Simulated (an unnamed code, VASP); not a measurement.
One calculation of MoS2, two programs

```xyz
3
Lattice="3.1169 0.0000 0.0000 -1.5584 2.6993 0.0000 0.0000 0.0000 24.4600" Properties=species:S:1:pos:R:3 pbc="T T T"
S     1.5584    0.8998    7.7120
S     1.5584    0.8998   10.8346
Mo    0.0000    1.7995    9.2763
```

Alike in both runs: task single point; functional PBEsol; dispersion D3(BJ); k mesh 12 × 12 × 1; occupations gaussian, width 0.04 eV; no spin polarisation.

|  | VASP | unnamed code |
| --- | --- | --- |
| version | VASP 6.6.1 | unnamed code |
| potentials or method | VASP PAW PBE potentials, release 64 (S, Mo_sv), cutoff 400 eV | scalar-relativistic, plane waves, PAW |
| valence electrons in the cell | 26 | 26 |

The unnamed code gave:

- gap on the k mesh at the Fermi level (eV): 1.89
- least direct gap on the mesh (eV): 1.89
- rms of the force components (eV/Å): 0.046

**Question.** Estimate VASP's values.

**Answer.** gap on the k mesh at the Fermi level (eV): 1.90; least direct gap on the mesh (eV): 1.90; rms of the force components (eV/Å): 0.047.

VASP's potentials were made for PBE, not for PBEsol, and the unnamed code warns of the same on its side.

How long it took:

|  | VASP | unnamed code |
| --- | --- | --- |
| wall time | not given | 4.4 s |
| run on | 1 core | 2 threads |
| processor | Intel Xeon 6975P-C (Granite Rapids) | Intel Xeon Platinum 8488C (Sapphire Rapids) |
| launch command | `mpirun -np 1 vasp_std > vasp.out` | `dft run input.yaml --threads 2 --pin off --max-ram 5120MiB --backend cpu --events-out ev --progress --plain --runs-dir out` |

Each run was timed once on a host shared with other jobs, which can slow it. A run may also have computed things that aren't shown. The unnamed code was a development build. These times show the scale of the cost.
